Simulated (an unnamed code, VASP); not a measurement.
# SnO in VASP and in the unnamed code

POSCAR

```
SnO
1.0
    3.8075139900      0.0000000000      0.0000000000
    0.0000000000      3.8075139900      0.0000000000
    0.0000000000      0.0000000000      4.9262683100
Sn O
2 2
Direct
    0.5000000000      0.0000000000      0.2329028500
    0.0000000000      0.5000000000      0.7670971500
    0.0000000000      0.0000000000      0.0000000000
    0.5000000000      0.5000000000      0.0000000000
```

File INCAR.step1:

```
SYSTEM = SnO
ALGO     = Normal         ! electronic algorithm
EDIFF    = 1E-4           ! SCF threshold, eV
ENCUT    = 520            ! plane-wave cutoff, eV
GGA      = PE             ! functional
GGA_COMPAT= .False.      
ISMEAR   = -1             ! smearing method
KPAR     = 4            
LASPH    = .True.         ! aspherical terms in the spheres
LCHARG   = .False.        ! write CHGCAR
LREAL    = .False.        ! projectors in reciprocal space
LSORBIT  = .True.         ! spin-orbit coupling
LWAVE    = .True.         ! write WAVECAR
MAGMOM   = 0 0 0 0 0 0 0 0 0 0 0 0 ! initial moments
NBANDS   = 54             ! bands
NELM     = 150            ! most SCF steps
PREC     = Accurate       ! precision mode
SIGMA    = 0.1            ! smearing width, eV
```

Contents of INCAR.step2:

```
SYSTEM = SnO
ALGO     = Normal         ! electronic algorithm
EDIFF    = 1E-6           ! SCF threshold, eV
ENCUT    = 520            ! plane-wave cutoff, eV
GGA_COMPAT= .False.      
ISIF     = 2              ! what is computed and relaxed
ISMEAR   = -1             ! smearing method
ISTART   = 1            
KPAR     = 4            
LASPH    = .True.         ! aspherical terms in the spheres
LCHARG   = .False.        ! write CHGCAR
LMIXTAU  = .True.       
LORBIT   = 11             ! projections on sites
LORBMOM  = .True.       
LREAL    = .False.        ! projectors in reciprocal space
LSORBIT  = .True.         ! spin-orbit coupling
LWAVE    = .False.        ! write WAVECAR
MAGMOM   = 0 0 0 0 0 0 0 0 0 0 0 0 ! initial moments
METAGGA  = R2SCAN         ! meta-GGA
NBANDS   = 54             ! bands
NELM     = 150            ! most SCF steps
PREC     = Accurate       ! precision mode
SIGMA    = 0.1            ! smearing width, eV
```

Contents of KPOINTS:

```
k-points
0
Gamma
  7 7 6
  0 0 0
```

Input for the unnamed code:

```yaml
crystal:
  lattice:
    - [3.80751399, 0.0, 0.0]
    - [0.0, 3.80751399, 0.0]
    - [0.0, 0.0, 4.92626831]
  atoms:
    - { symbol: Sn, position: [0.5, 0.0, 0.23290285] }
    - { symbol: Sn, position: [0.0, 0.5, 0.76709715] }
    - { symbol: O, position: [0.0, 0.0, 0.0] }
    - { symbol: O, position: [0.5, 0.5, 0.0] }
  symmetry: { tolerance: 0.0003 }
hamiltonian:
  xc: r2scan
  pseudopotentials: { kind: paw_fr, paw: { folder: soft_1 } }
basis:
  ecutwfc: 500
magnetization:
  noncollinear: true
  spin_orbit: true
scf:
  occupations: { method: fermi_dirac, width: 0.1 }
kpoints:
  mp_grid: { grid: [7, 7, 6], shift: [0, 0, 0] }
  band_path:
    path:
      - [0.0, 0.0, 0.0]
      - [0.0, 0.5, 0.0]
      - [0.5, 0.5, 0.0]
      - [0.0, 0.0, 0.0]
      - [0.0, 0.0, 0.5]
      - [0.0, 0.5, 0.5]
      - [0.5, 0.5, 0.5]
      - [0.0, 0.0, 0.5]
      - [0.0, 0.5, 0.0]
      - [0.0, 0.5, 0.5]
      - [0.5, 0.5, 0.0]
    npoints: 7
output:
  forces: true
  stress: true
  eigenvalues: true
  bader: true
  populations: true
  elf: true
  write_potential: true
  write_density: true
  volumetric_format: npy
  dos:
    e_range: [-12, 8]
    de: 0.05
    projected: { site_lists: { O: [O], Sn: [Sn] } }
    method: { smearing: { sigma: 0.1, scheme: gaussian } }
```

Alike in both runs: task single point; functional r2SCAN; k mesh 7 × 7 × 6; occupations fermi-dirac, width 0.1 eV; non-collinear spin, spin-orbit coupling.

|  | VASP | unnamed code |
| --- | --- | --- |
| version | VASP 6.6.1 | unnamed code |
| potentials or method | VASP PAW PBE potentials, release 64 (Sn_d, O) | PAW plane waves |
| plane-wave cutoff (eV) | 520 | 500 |
| valence electrons in the cell | 40 | 40 |

The unnamed code gave:

| Property | Result |
| --- | --- |
| pressure (GPa) | 0.0 |
| traceless stress, the component that is largest in VASP (GPa) | 0.06 |
| rms of the force components (eV/Å) | 0.001 |

Q: Estimate VASP's values.

A: Pressure (GPa): 0.5; traceless stress, the component that is largest in VASP (GPa): -0.01; rms of the force components (eV/Å): 0.057.

VASP's potentials were made for PBE, not for r2SCAN. Atom by atom the forces differ by 0.058 eV/Å (rms over components).

Run times:

- unnamed code: 26 s of wall time on 2 threads of an AMD EPYC 9R45 (Zen 5), started by `dft run input.yaml --threads 2 --pin off --max-ram 5632MiB --backend cpu --events-out ev --progress --plain --runs-dir out`.

Each time is that of a single run on a host shared with other jobs, which can slow it. A time includes anything else that the run computed. The unnamed code was a development build.
